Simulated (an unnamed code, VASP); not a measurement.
## Two plane-wave programs on LiCl

INCAR

```
SYSTEM = LiCl
  PREC = Accurate
  ENCUT = 750
  EDIFF = 1E-7
  ISMEAR = 0
  SIGMA = 0.01
  LREAL = .FALSE.
  LASPH = .TRUE.
  NELM = 120
  ALGO = Normal
  ISIF = 3
  LWAVE = .FALSE.
  LCHARG = .FALSE.
  GGA = PE
  IBRION = 2
  NSW = 80
  EDIFFG = -0.001
  GGA_COMPAT = .FALSE.
  NELMIN = 4
```

KPOINTS

```
Automatic mesh
0
G
  8 8 8
  0 0 0
```

The input POSCAR:

```
LiCl
1.0
    0.0000000000      2.5754113221      2.5754113221
    2.5754113221      0.0000000000      2.5754113221
    2.5754113221      2.5754113221      0.0000000000
Li Cl
1 1
Direct
    0.5000000000      0.5000000000      0.5000000000
    0.0000000000      0.0000000000      0.0000000000
```

Input for the unnamed code:

```yaml
crystal:
  lattice:
    - [0.0, 2.5754113221, 2.5754113221]
    - [2.5754113221, 0.0, 2.5754113221]
    - [2.5754113221, 2.5754113221, 0.0]
  atoms:
    - { symbol: Li, position: [0.5, 0.5, 0.5] }
    - { symbol: Cl, position: [0.0, 0.0, 0.0] }
basis:
  ecutwfc: 420
kpoints:
  mp_grid: { grid: [8, 8, 8] }
hamiltonian:
  xc: pbe
scf:
  occupations: { method: fixed }
output:
  forces: true
  stress: true
  eigenvalues: true
relax:
  adjacent_minimum: "off"
  f_tol: 0.001
  max_steps: 60
  cell: { stress_tol: 0.01 }
```

Alike in both runs: task relaxation of cell and atoms; functional PBE; k mesh 8 × 8 × 8; no spin polarisation.

|  | VASP | unnamed code |
| --- | --- | --- |
| version | VASP 6.6.1 | unnamed code |
| potentials or method | VASP PAW PBE potentials, release 64 (Li_sv, Cl) | scalar-relativistic, plane waves, PAW |
| plane-wave cutoff (eV) | 750 | 420 |
| occupations | gaussian, width 0.01 eV | fixed |
| valence electrons in the cell | 10 | 10 |

The unnamed code gave:

* gap on the k mesh at the Fermi level, each at its own relaxed structure (eV): 6.26
* relaxed volume (Å³/atom): 17.08
* relaxed length of the cell vector where the two differ most in proportion (Å): 3.642

Question: Estimate VASP's values.

Answer: gap on the k mesh at the Fermi level, each at its own relaxed structure (eV): 6.28; relaxed volume (Å³/atom): 17.03; relaxed length of the cell vector where the two differ most in proportion (Å): 3.638.

Run times:

- unnamed code: 1.8 s of wall time on 1 thread of an Arm Neoverse V1, started by `dft run input.yaml --threads 1 --pin off --max-ram 2560MiB --backend cpu --events-out ev --progress --plain --runs-dir out`.

Each run was timed once on a shared host, so it is rough. The unnamed code's time covers its whole relaxation, of 2 steps. The unnamed code was a development build. These times show the scale of the cost.
